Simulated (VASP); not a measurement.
# AlH5 (Cmmm) in VASP: a series of runs

AlH5 is run at these levels: PBE; tasks: relaxation of cell and atoms, single point.

Everything below comes from runs of VASP 6.6.1. Logs are shortened: lines on timing, memory, paths and dates and some standing lists are left out, and cuts for length are marked.

## Step 1: The cell of the first run

The structure is orthorhombic, space group Cmmm (No. 65). The conventional cell has a = 4.598 Å, b = 4.768 Å, c = 4.968 Å, α = 90.00°, β = 90.00°, γ = 90.00°. Within 2.2 Å of Al (site symmetry mmm) lie 4 H at 1.66 Å. H (site symmetry 2/m) has 10 H at 2.30 to 2.99 Å and 4 Al at 2.99 Å within 3.0 Å. Within 2.2 Å of H (site symmetry mmm) lie 4 H at 1.66 Å. H (site symmetry 2/m) has 2 Al at 1.66 Å and 2 H at 1.66 Å within 2.2 Å.

The cell was generated, and may not be a known phase.

## Step 2: Relaxation of cell and atoms, PBE

The input, INCAR:

```
PREC = Accurate ; ENCUT = 500
EDIFF = 1E-7 ; ISMEAR = 0
SIGMA = 0.1 ; LREAL = False
LASPH = True ; NELM = 120
ALGO = Normal ; ISIF = 3
LWAVE = False ; LCHARG = False
GGA = PE ; IBRION = 2
NSW = 90 ; EDIFFG = -0.04
GGA_COMPAT = False ; NELMIN = 4
```

The input, KPOINTS:

```
regular mesh
0
Gamma
  6 6 4
```

The input, POSCAR:

```
AlH5
1.0
    2.2992071900     -2.3841264700      0.0000000000
    2.2992071900      2.3841264700      0.0000000000
    0.0000000000      0.0000000000      4.9683843900
Al H
1 5
Direct
    0.0000000000      0.0000000000      0.5000000000
    0.0000000000      0.5000000000      0.0000000000
    0.5000000000      0.0000000000      0.0000000000
    0.5000000000      0.5000000000      0.5000000000
    0.0000000000      0.5000000000      0.5000000000
    0.5000000000      0.0000000000      0.5000000000
```

Potentials or basis: VASP PAW PBE potentials, release 64 (Al, H).

Run with:

```bash
$ cat potpaw_PBE.64/Al/POTCAR potpaw_PBE.64/H/POTCAR > POTCAR
$ mpirun -np 1 vasp_std > vasp.out
```

OUTCAR:

```text
PREC = Accurate
   ENCUT = 500
   EDIFF = 1E-7
   ISMEAR = 0
   LREAL = False
   LASPH = True
   NELM = 120
   ISIF = 3
   GGA = PE
   IBRION = 2
   NSW = 90
   EDIFFG = -0.04
   NELMIN = 4

 ion  position               nearest neighbor table
   1  0.000  0.000  0.500-   5 1.66   6 1.66   5 1.66   6 1.66
   2  0.000  0.500  0.000-
   3  0.500  0.000  0.000-
   4  0.500  0.500  0.500-
   5  0.000  0.500  0.500-   1 1.66   1 1.66
   6  0.500  0.000  0.500-   1 1.66   1 1.66

  LATTYP: Found a base centered orthorhombic cell.
 ALAT       =     4.5984143800
 B/A-ratio  =     1.0369341573
 C/A-ratio  =     1.0804559962

  Lattice vectors:

 A1 = (   2.2992071900,  -2.3841264700,   0.0000000000)
 A2 = (   2.2992071900,   2.3841264700,   0.0000000000)
 A3 = (   0.0000000000,   0.0000000000,   4.9683843900)

Analysis of symmetry for initial positions (statically):
=====================================================================
 Subroutine PRICEL returns:
 Original cell was already a primitive cell.

 Routine SETGRP: Setting up the symmetry group for a
 base centered orthorhombic supercell.

 Subroutine GETGRP returns: Found  8 space group operations
 (whereof  8 operations were pure point group operations)
 out of a pool of  8 trial point group operations.

The static configuration has the point symmetry D_2h.

Analysis of symmetry for dynamics (positions and initial velocities):
=====================================================================
 Subroutine PRICEL returns:
 Original cell was already a primitive cell.

 Routine SETGRP: Setting up the symmetry group for a
 base centered orthorhombic supercell.

 Subroutine GETGRP returns: Found  8 space group operations
 (whereof  8 operations were pure point group operations)
 out of a pool of  8 trial point group operations.

The dynamic configuration has the point symmetry D_2h.

 Subroutine INISYM returns: Found  8 space group operations
 (whereof  8 operations are pure point group operations),
 and found     1 'primitive' translations

----------------------------------------------------------------------------------------

                                     Primitive cell

  volume of cell :      54.4694

  direct lattice vectors                    reciprocal lattice vectors
     2.299207190 -2.384126470  0.000000000     0.217466265 -0.209720418  0.000000000
     2.299207190  2.384126470  0.000000000     0.217466265  0.209720418  0.000000000
     0.000000000  0.000000000  4.968384390     0.000000000  0.000000000  0.201272672

  length of vectors
     3.312161338  3.312161338  4.968384390     0.302116253  0.302116253  0.201272672

  position of ions in fractional coordinates (direct lattice)
     0.000000000  0.000000000  0.500000000
     0.000000000  0.500000000  0.000000000
     0.500000000  0.000000000  0.000000000
     0.500000000  0.500000000  0.500000000
     0.000000000  0.500000000  0.500000000
     0.500000000  0.000000000  0.500000000

  ion indices of the primitive-cell ions
   primitive index   ion index
                 1           1
                 2           2
                 3           3
                 4           4
                 5           5
                 6           6

----------------------------------------------------------------------------------------

 KPOINTS: regular mesh

Automatic generation of k-mesh.
 Grid dimensions read from file:
 generate k-points for:    6    6    4

 Generating k-lattice:

  Cartesian coordinates                     Fractional coordinates (reciprocal lattice)
     0.036244377 -0.034953403  0.000000000     0.166666667 -0.000000000  0.000000000
     0.036244377  0.034953403  0.000000000    -0.000000000  0.166666667  0.000000000
     0.000000000  0.000000000  0.050318168     0.000000000  0.000000000  0.250000000

  Length of vectors
     0.050352709  0.050352709  0.050318168

  Shift w.r.t. Gamma in fractional coordinates (k-lattice)
     0.000000000  0.000000000  0.000000000

 Subroutine IBZKPT returns following result:
 ===========================================

 Found     39 irreducible k-points:

 Following reciprocal coordinates:
            Coordinates               Weight
  0.000000  0.000000  0.000000      1.000000
  0.166667 -0.000000  0.000000      4.000000
  0.333333 -0.000000  0.000000      4.000000
  0.500000  0.000000  0.000000      2.000000
  0.166667  0.166667  0.000000      2.000000
  0.333333  0.166667  0.000000      4.000000
[... 16 lines left out ...]
  0.333333  0.333333  0.250000      4.000000
  0.500000  0.333333  0.250000      8.000000
 [... further k-points ...]
   k-points           NKPTS =     39   k-points in BZ     NKDIM =     39   number of bands    NBANDS=      8
   number of dos      NEDOS =    301   number of ions     NIONS =      6
   total plane-waves  NPLWV =  20736
   dimension x,y,z NGX =    24 NGY =   24 NGZ =   36
   dimension x,y,z NGXF=    48 NGYF=   48 NGZF=   72
   ions per type =               1   5
   NGX,Y,Z   is equivalent  to a cutoff of  12.05, 12.05, 12.05 a.u.
   NGXF,Y,Z  is equivalent  to a cutoff of  24.09, 24.09, 24.09 a.u.
 SYSTEM =  unknown system
   PREC   = accura    normal or accurate (medium, high low for compatibility)
   ISTART =      0    job   : 0-new  1-cont  2-samecut
   ICHARG =      2    charge: 1-file 2-atom 10-const
   ISPIN  =      1    spin polarized calculation?
   LNONCOLLINEAR =      F non collinear calculations
   LSORBIT =      F    spin-orbit coupling
   LASPH  =      T    aspherical Exc in radial PAW
   ENCUT  =  500.0 eV  36.75 Ry    6.06 a.u.   6.04  6.04  9.06*2*pi/ulx,y,z
   NELM   =    120;   NELMIN=  4; NELMDL= -5     # of ELM steps
   EDIFF  = 0.1E-06   stopping-criterion for ELM
   LREAL  =      F    real-space projection
   EDIFFG = -.4E-01   stopping-criterion for IOM
   NSW    =     90    number of steps for IOM
   IBRION =      2    ionic relax: 0-MD 1-quasi-New 2-CG
   NFREE  =      1    steps in history (QN), initial steepest desc. (CG)
   ISIF   =      3    stress and relaxation
   ISYM   =      2    0-nonsym 1-usesym 2-fastsym
   POTIM  = 0.5000    time-step for ionic-motion
   TEBEG  =    0.0;   TEEND  =   0.0 temperature during run
   PSTRESS=    0.0 pullay stress
   NELECT =       8.0000    total number of electrons
   NUPDOWN=      -1.0000    fix difference up-down
   EMIN   =  10.00;   EMAX   =-10.00  energy-range for DOS
   EFERMI =   0.00;   METHOD = LEGACY
   ISMEAR =     0;   SIGMA  =   0.10  broadening in eV -4-tet -1-fermi 0-gaus
   EFERMI_NEDOS =   21; number of points for ismear=-14 and -15
   IALGO  =     38    algorithm
   IMIX   =      4    mixing-type and parameters
     AMIX     =   0.40;   BMIX     =  1.00
     AMIX_MAG =   1.60;   BMIX_MAG =  1.00
  volume/ion in A,a.u.               =       9.08        61.26
  Fermi-wavevector in a.u.,A,eV,Ry     =   0.863748  1.632248 10.150782  0.746061
  Thomas-Fermi vector in A             =   1.981744
   LORBIT       =      0    0 simple, 1 ext, 2 COOP (PROOUT), +10 PAW based schemes
   GGA     = PE    functional components
   LHFCALC =     F    Hartree Fock is set to
   AEXX    =    0.0000 exact exchange contribution
   IVDW    =     0    specifies the selected vdW correction
   LEPSILON=     F    determine dielectric tensor
   LRPA    =     F    only Hartree local field effects (RPA)
 conjugate gradient relaxation of ions
 non-spin polarized calculation
 Gauss-broadening in eV      SIGMA  =   0.10
  energy-cutoff  :      500.00
  volume of cell :       54.47
 maximum number of plane-waves:      1403
   NGX = 13   NGY = 13   NGZ = 19

--------------------------------------- Ionic step        1  -------------------------------------------

 number of electron       7.9999996 magnetization

 Free energy of the ion-electron system (eV)
  ---------------------------------------------------
  ext. energy  EPLUGINS =         0.00000000
  ---------------------------------------------------
  free energy    TOTEN  =       -13.93441936 eV

  energy without entropy =      -13.92337864  energy(sigma->0) =      -13.92889900

------------------------ aborting loop because EDIFF is reached ----------------------------------------

  FORCE on cell =-STRESS in cart. coord.  units (eV):
  Direction    XX          YY          ZZ          XY          YZ          ZX
  --------------------------------------------------------------------------------------
  -------------------------------------------------------------------------------------
  Total        0.1983875      1.4939132     -3.8458071     -0.0000000      0.0000000      0.0000000
  in kB        5.8354223     43.9423586   -113.1215888     -0.0000000      0.0000000      0.0000000
  external PRESSURE =     -21.1146026 kB  Pullay stress =       0.0000000 kB
[... 367 lines left out ...]
 k-point    24 :       0.5000    0.3333    0.2500
  band No.  band energies     occupation
      1      -5.4552      2.00000
      2      -4.0888      2.00000
      3      -0.4918      2.00000
      4       2.6678      2.00000
      5       8.5839      0.00000
      6       9.8566      0.00000
      7      10.6992      0.00000
      8      12.7190      0.00000

 [... further k-points ...]

[... ionic steps 4 to 29 ...]

--------------------------------------- Ionic step       30  -------------------------------------------

 number of electron       8.0000010 magnetization

 E-fermi :   3.2758     XC(G=0):  -9.5972

 val. band max:        3.2348237592   @ k =   0.3333   0.3333   0.5000
 cond. band min:       3.3335082372   @ k =   0.1667  -0.0000   0.5000
 fundamental gap:      0.0986844779
 Fermi energy:         3.2758421832
[... 341 lines left out ...]
  energy  without entropy=      -16.6693419786  energy(sigma->0) =      -16.67145077

--------------------------------------- Ionic step       32  -------------------------------------------

 number of electron       8.0000013 magnetization

 Free energy of the ion-electron system (eV)
  ---------------------------------------------------
  ext. energy  EPLUGINS =         0.00000000
  ---------------------------------------------------
  free energy    TOTEN  =       -16.67358360 eV

  energy without entropy =      -16.66934411  energy(sigma->0) =      -16.67146386

 E-fermi :   3.4629     XC(G=0):  -9.6749

 val. band max:        3.4075846195   @ k =  -0.3333   0.1667   0.2500
 cond. band min:       3.5131195307   @ k =   0.1667  -0.0000   0.5000
 fundamental gap:      0.1055349112
 Fermi energy:         3.4629485863

 k-point     1 :       0.0000    0.0000    0.0000
  band No.  band energies     occupation
      1      -8.8516      2.00000
      2      -1.7450      2.00000
      3      -1.7029      2.00000
      4       2.7742      2.00000
      5       4.1270      0.00000
      6       5.2207      0.00000
      7       8.3544      0.00000
      8      13.9018      0.00000
[... 286 lines left out ...]
  FREE ENERGIE OF THE ION-ELECTRON SYSTEM (eV)
  ---------------------------------------------------
  free  energy   TOTEN  =       -16.6735836017 eV

  energy  without entropy=      -16.6693441108  energy(sigma->0) =      -16.67146386

 reached required accuracy - stopping structural energy minimisation
```

Wall time 4.6 min (1 thread of Intel Xeon 8481C, shared host); peak memory 0.16 GiB.

Results:

```yaml
Free_energy: -16.6736 eV
Relaxed_volume: 6.26 Å³/atom
Relaxed_cell: a = 4.500 Å, b = 4.500 Å, c = 2.406 Å, α = 90.00°, β = 90.00°, γ = 129.56°
Space_group_after_relaxing_to_0.1_Å: Cmmm (No. 65)
Pressure_after_relaxing: -0.1 GPa
Band_gap_on_the_k_mesh: zero (bands 4 and 5 overlap by 2.78 eV)
```

Stress tensor (GPa, compression positive):
```
 0.81  0.00  0.00
 0.00 -1.01  0.00
 0.00  0.00  0.00
```

Final structure:
```xyz
6
Lattice="1.9172 -4.0710 0.0000 1.9172 4.0710 0.0000 0.0000 0.0000 2.4060" Properties=species:S:1:pos:R:3 pbc="T T T"
Al    0.0000    0.0000    1.2030
H     0.9586    2.0355    0.0000
H     0.9586   -2.0355    0.0000
H     1.9172    0.0000    1.2030
H     0.9586    2.0355    1.2030
H     0.9586   -2.0355    1.2030
```

Caveat: the volume moved by over 15 % at a fixed basis, so the end points are rough.

## Step 3: Single point, PBE

The input, INCAR:

```
PREC     = Accurate       # precision mode
ENCUT    = 500            # plane-wave cutoff, eV
EDIFF    = 1E-6           # SCF threshold, eV
ISMEAR   = 0              # smearing method
SIGMA    = 0.1            # smearing width, eV
LREAL    = False          # projectors in reciprocal space
LASPH    = True           # aspherical terms in the spheres
NELM     = 120            # most SCF steps
ALGO     = Normal         # electronic algorithm
ISIF     = 2              # what is computed and relaxed
LWAVE    = False          # write WAVECAR
LCHARG   = True           # write CHGCAR
GGA      = PE             # functional
LELF     = True           # ELF
LVHAR    = True         
NBANDS   = 13             # bands
GGA_COMPAT= False
```

KPOINTS is that of step 2.

POSCAR is that of step 2.

Potentials or basis: VASP PAW PBE potentials, release 64 (Al, H).

Run with:

```bash
$ cat potpaw_PBE.64/Al/POTCAR potpaw_PBE.64/H/POTCAR > POTCAR
$ mpirun -np 1 vasp_std > vasp.out
```

Run time: 18 s. Hardware: 1 thread of Intel Xeon 8481C, shared host; peak memory 0.16 GiB.

It converged, with:

| Property | Result |
| --- | --- |
| Free energy | -13.9344 eV |
| Pressure | -2.1 GPa |
| Band gap on the k mesh | zero (bands 4 and 5 overlap by 3.29 eV) |

Stress tensor (GPa, compression positive):
```
  0.58   0.00   0.00
  0.00   4.39   0.00
  0.00   0.00 -11.30
```

Levels at points of the mesh, in eV from the Fermi level:
| k point | band 2 | band 3 | band 4 | band 5 | band 6 | band 7 |
| --- | --- | --- | --- | --- | --- | --- |
| (0.00, 0.00, 0.00) | -3.72 | -2.61 | -0.09 | 2.52 | 2.90 | 4.06 |
| (0.50, 0.00, 0.00) | -7.77 | -1.05 | -0.90 | 2.07 | 2.24 | 4.39 |
| (0.50, 0.50, 0.00) | -5.93 | -3.80 | -1.77 | -0.17 | 0.27 | 4.50 |
| (0.00, 0.00, 0.50) | -4.98 | -2.52 | 2.35 | 2.54 | 3.84 | 4.20 |
| (0.50, 0.00, 0.50) | -7.61 | -2.32 | -1.79 | 2.09 | 4.45 | 5.19 |
| (0.50, 0.50, 0.50) | -5.81 | -3.74 | -1.50 | -0.91 | -0.47 | 2.73 |

Caveat: the stress differs along the axes, from -11 to 4 GPa.

The gap in the log of VASP goes by the Fermi energy; the results here count the filled bands.